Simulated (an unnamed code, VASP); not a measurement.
**Two plane-wave programs on LiY3**

```
Li Y
1.0
    -3.12407    3.12407    3.12407
     3.12407   -3.12407    3.12407
     3.12407    3.12407   -3.12407
Li Y
1 3
Cartesian
  0.0000 0.0000 0.0000
  3.1241 0.0000 0.0000
  0.0000 3.1241 0.0000
  0.0000 0.0000 3.1241
```

Alike in both runs: functional PBE; k mesh 10 × 10 × 10; occupations gaussian, width 0.1 eV; no spin polarisation.

The unnamed code relaxed the structure, and its values are those at the end. VASP's run is a single point on that final structure, the one shown.

```csv
,VASP,unnamed code
version,VASP 6.6.1,unnamed code
potentials or method,"VASP PAW PBE potentials, release 64 (Li_sv, Y_sv)","scalar-relativistic, plane waves, PAW"
plane-wave cutoff (eV),1000,420
valence electrons in the cell,36,36
```

```tsv
	VASP	unnamed code	unnamed code less VASP
gap on the k mesh at the Fermi level (eV)	none	none	-
pressure (GPa)	0.0	0.0	+0.03
```

A gap of «none» marks a metal or a gap that the smearing closes.

Run times:

|  | unnamed code | VASP |
| --- | --- | --- |
| wall time | 37 s | not given |
| run on | 1 thread | 4 cores (one MPI rank each) |
| processor | Intel Xeon Platinum 8259CL (Skylake/Cascade Lake) | Intel Xeon Platinum 8259CL (Skylake/Cascade Lake) |
| launch command | `dft run input.yaml --threads 1 --pin off --max-ram 2560MiB --backend cpu --events-out ev --progress --plain --runs-dir out` | `mpirun -np 4 vasp_std > vasp.out` |

Each time is that of a single run on a shared host, so it is rough. The unnamed code's time covers its whole relaxation, of 3 steps. The unnamed code was a development build.
